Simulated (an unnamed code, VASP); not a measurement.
# One calculation of Eu, two programs

The input INCAR:

```
SYSTEM = Eu
ALGO = Normal
EDIFF = 1E-6
ENCUT = 520
GGA = CA
ISIF = 2
ISMEAR = -1
ISPIN = 2
LASPH = .True.
LCHARG = .False.
LMAXMIX = 6
LORBIT = 11
LREAL = .False.
LWAVE = .False.
MAGMOM = 7 7
NBANDS = 28
NELM = 150
PREC = Accurate
SIGMA = 0.08
```

Contents of KPOINTS:

```
k-points
0
Gamma
  10 10 5
  0 0 0
```

Contents of POSCAR:

```
Eu
1.0
    1.7387634694     -3.0296394857      0.0000000000
    1.7387634694      3.0296394857      0.0000000000
    0.0000000000      0.0000000000      5.5206078673
Eu
2
Direct
    0.8368671400      0.1631328600      0.7500000000
    0.1631328600      0.8368671400      0.2500000000
```

Input for the unnamed code:

```yaml
crystal:
  lattice:
    - [1.7387634694, -3.0296394857, 0.0]
    - [1.7387634694, 3.0296394857, 0.0]
    - [0.0, 0.0, 5.5206078673]
  atoms:
    - { symbol: Eu, position: [0.83686714, 0.16313286, 0.75], spin: 7.0 }
    - { symbol: Eu, position: [0.16313286, 0.83686714, 0.25], spin: 7.0 }
magnetization:
  spin_polarized: true
kpoints:
  mp_grid: { grid: [10, 10, 5] }
scf:
  occupations: { method: fermi_dirac, width: 0.08 }
hamiltonian:
  xc: lda
  pseudopotentials: { kind: all_electron, lapw: { basis_error: 0.001 } }
output:
  forces: true
  stress: true
  eigenvalues: false
  populations: true
```

Change from the starting cell: volume scaled by 0.66, LAPW.

Alike in both runs: task single point; functional LDA; k mesh 10 × 10 × 5; occupations fermi-dirac, width 0.08 eV; collinear spin.

|  | VASP | unnamed code |
| --- | --- | --- |
| version | VASP 6.6.1 | unnamed code |
| potentials or method | VASP PAW PBE potentials, release 64 (Eu), cutoff 520 eV | all-electron LAPW, scalar-relativistic |

```csv
,VASP,unnamed code,unnamed code less VASP
pressure (GPa),3.7,4.1,+0.34
"traceless stress, the component that is largest in VASP (GPa)",0.42,0.48,+0.057
rms of the force components (eV/Å),0.013,0.012,-0.0005
net moment per atom (μB),7.19,7.24,+0.050
size of the moment on the site where the two differ most (μB),6.66,7.06,+0.405
```

VASP's potentials were made for PBE, not for LDA. LDA's correlation is that of Perdew and Zunger in VASP and of Perdew and Wang (1992) in the unnamed code. Site moments also hang on the region over which each program counts them. Atom by atom the forces differ by 0.001 eV/Å (rms over components). The unnamed code ran all-electron here, and VASP with PAW potentials.

Spin-orbit coupling is off throughout.

Run times:

- unnamed code: 126 s of wall time on 1 thread of an Arm Neoverse V1, started by `dft run input.yaml --threads 1 --pin off --max-ram 3072MiB --backend cpu --events-out ev --progress --plain --runs-dir out`.

Each run was timed once on a shared host, so it is rough. A run may also have computed things that aren't shown. The unnamed code was a development build.
